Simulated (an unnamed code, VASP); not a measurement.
# IrO2 in VASP and in the unnamed code

INCAR

```
PREC = Accurate
ENCUT = 520
EDIFF = 1E-8
ISMEAR = -1
SIGMA = 0.05
LREAL = False
LASPH = True
NELM = 120
ALGO = Normal
ISIF = 2
LWAVE = False
LCHARG = False
GGA = PS
LEFG = True
NBANDS = 30
GGA_COMPAT = False
```

KPOINTS

```
regular mesh
0
Gamma
  8 8 11
```

Contents of POSCAR:

```
IrO2
1.0
    4.4071579031      0.0000000000      0.0000000000
    0.0000000000      4.4071579031      0.0000000000
    0.0000000000      0.0000000000      3.0817778980
Ir O
2 4
Direct
    0.0000000000      0.0000000000      0.0000000000
    0.5000000000      0.5000000000      0.5000000000
    0.3110000000      0.3110000000      0.0000000000
    0.1890000000      0.8110000000      0.5000000000
    0.6890000000      0.6890000000      0.0000000000
    0.8110000000      0.1890000000      0.5000000000
```

Input for the unnamed code:

```yaml
crystal:
  lattice:
    - [4.4071579031, 0.0, 0.0]
    - [0.0, 4.4071579031, 0.0]
    - [0.0, 0.0, 3.081777898]
  atoms:
    - { symbol: Ir, position: [0.0, 0.0, 0.0] }
    - { symbol: Ir, position: [0.5, 0.5, 0.5] }
    - { symbol: O, position: [0.311, 0.311, 0.0] }
    - { symbol: O, position: [0.189, 0.811, 0.5] }
    - { symbol: O, position: [0.689, 0.689, 0.0] }
    - { symbol: O, position: [0.811, 0.189, 0.5] }
kpoints:
  mp_grid: { grid: [8, 8, 11] }
scf:
  occupations: { method: fermi_dirac, width: 0.05 }
hamiltonian:
  xc: pbesol
  pseudopotentials: { kind: all_electron, datasets: crystal }
output:
  forces: true
  stress: true
  eigenvalues: true
  efg: { contact_densities: true }
```

Change from the starting cell: volume scaled by 0.94, crystal datasets.

Alike in both runs: task electric field gradients; functional PBEsol; k mesh 8 × 8 × 11; occupations fermi-dirac, width 0.05 eV; no spin polarisation.

|  | VASP | unnamed code |
| --- | --- | --- |
| version | VASP 6.6.1 | unnamed code |
| potentials or method | VASP PAW PBE potentials, release 64 (Ir, O), cutoff 520 eV | all-electron PAW with datasets made for the crystal, scalar-relativistic |

The unnamed code gave:

```
pressure (GPa)                                                : 19.4
traceless stress, the component that is largest in VASP (GPa) : 10.30
rms of the force components (eV/Å)                            : 0.385
size of Vzz on the site where it differs most (V/Å²)          : 172.1
```

Task: Which values does VASP return?

Result: Pressure (GPa): 23.4; traceless stress, the component that is largest in VASP (GPa): 11.60; rms of the force components (eV/Å): 0.406; size of Vzz on the site where it differs most (V/Å²): 278.0.

VASP's potentials were made for PBE, not for PBEsol. Atom by atom the forces differ by 0.021 eV/Å (rms over components). The unnamed code ran all-electron here, and VASP with PAW potentials.

Neither program's run includes spin-orbit coupling.

How long it took:

- unnamed code: 38 s of wall time on 2 threads of an Intel Xeon 6975P-C (Granite Rapids), started by `dft run input.yaml --threads 2 --pin off --max-ram 8192MiB --backend cpu --events-out ev --progress --plain --runs-dir out`.

Each run was timed once on a host shared with other jobs, which can slow it. A time includes anything else that the run computed. The unnamed code was a development build. These times show the scale of the cost.
